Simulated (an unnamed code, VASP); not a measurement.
## Mg in VASP and in the unnamed code

The input POSCAR:

```
Mg
1.0
    4.3113616110      0.0000000000      0.0000000000
   -2.1556808055      3.7337486800      0.0000000000
    0.0000000000      0.0000000000      6.8834640027
Mg
1
Direct
    0.6666666700      0.3333333300      0.3608270000
```

File INCAR.step1:

```
SYSTEM = Mg
ALGO = Normal ; EDIFF = 1E-5
ENCUT = 580 ; GGA = PE
GGA_COMPAT = .FALSE. ; ISMEAR = 0
LASPH = .TRUE. ; LCHARG = .FALSE.
LREAL = .FALSE. ; LWAVE = .TRUE.
NBANDS = 7 ; NELM = 120
PREC = Accurate ; SIGMA = 0.1
```

File INCAR.step2:

```
SYSTEM = Mg
ALGO = Normal ; EDIFF = 1E-6
ENCUT = 580 ; GGA_COMPAT = .FALSE.
ISIF = 2 ; ISMEAR = 0
ISTART = 1 ; LASPH = .TRUE.
LCHARG = .FALSE. ; LMIXTAU = .TRUE.
LREAL = .FALSE. ; LWAVE = .FALSE.
METAGGA = R2SCAN ; NBANDS = 7
NELM = 120 ; PREC = Accurate
SIGMA = 0.1
```

Contents of KPOINTS:

```
k-points
0
G
  9 9 6
  0 0 0
```

Input for the unnamed code:

```yaml
crystal:
  lattice:
    - [4.311361611, 0.0, 0.0]
    - [-2.1556808055, 3.73374868, 0.0]
    - [0.0, 0.0, 6.8834640027]
  atoms:
    - { symbol: Mg, position: [0.66666667, 0.33333333, 0.360827] }
basis:
  ecutwfc: 500
  fft_grid_basis: typed
kpoints:
  mp_grid: { grid: [9, 9, 6] }
hamiltonian:
  xc: r2scan
  pseudopotentials: { kind: paw }
scf:
  occupations: { method: gaussian, width: 0.1 }
output:
  forces: true
  stress: true
  eigenvalues: true
  bader: true
  write_density: true
  volumetric_format: npy
```

Alike in both runs: task single point; functional r2SCAN; k mesh 9 × 9 × 6; occupations gaussian, width 0.1 eV; no spin polarisation.

```csv
,VASP,unnamed code
version,VASP 6.6.1,unnamed code
potentials or method,"VASP PAW PBE potentials, release 64 (Mg)","scalar-relativistic, plane waves, PAW"
plane-wave cutoff (eV),580,500
valence electrons in the cell,2,10
```

VASP gave:

| Property | Result |
| --- | --- |
| gap on the k mesh at the Fermi level (eV) | 0.57 |

Q: Estimate the unnamed code's values.

A: gap on the k mesh at the Fermi level (eV): 0.55.

VASP's potentials were made for PBE, not for r2SCAN. The functional is the same, so the differences come from potentials, cutoffs and numerics. VASP's potentials hold 2 valence electrons a cell and the unnamed code's 10, so a difference there can come from the potentials and not from the codes.

Run times:

- unnamed code: 11 s of wall time on 2 threads of an Arm Neoverse N1, started by `dft run input.yaml --threads 2 --pin off --max-ram 4096MiB --backend cpu --events-out ev --progress --plain --runs-dir out`.

Each time is that of a single run on a host shared with other jobs, which can slow it. A time includes anything else that the run computed. The unnamed code was a development build. These times show the scale of the cost.
